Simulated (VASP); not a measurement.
Input of a VASP 6.6.1 run:

Contents of INCAR:

```
  PREC = Accurate
  ENCUT = 520
  EDIFF = 1E-6
  ISMEAR = 1
  SIGMA = 0.1
  LREAL = False
  LASPH = True
  NELM = 60
  ALGO = Normal
  ISIF = 2
  LWAVE = False
  LCHARG = False
  GGA = PE
  NBANDS = 11
```

Contents of KPOINTS:

```
Automatic mesh
0
Gamma
  15 15 15
```

POSCAR

```
Ni
1.0
    0.0000000000      1.7572466680      1.7572466680
    1.7572466680      0.0000000000      1.7572466680
    1.7572466680      1.7572466680      0.0000000000
Ni
1
Direct
    0.0000000000      0.0000000000      0.0000000000
```

Potentials or basis: VASP PAW PBE potentials, release 64 (Ni).

Command:

```bash
$ cat potpaw_PBE.64/Ni/POTCAR > POTCAR
$ mpirun -np 1 vasp_std > vasp.out
```

**Question.** Estimate the pressure.

**Answer.** -0.7 GPa.

**Question.** Predict the band gap on the k mesh.

**Answer.** Zero (band 5 reaches 9.37 eV, above the bottom of band 6 at 8.43 eV).

Caveat: the run has no spin polarisation. Spin polarisation is off, so any magnetic state and its effect on volume and gap are missing.

Timing: the PBE single point behind this took 17 s of wall time on one MPI rank of AMD EPYC 7R13. The host was shared with other jobs.
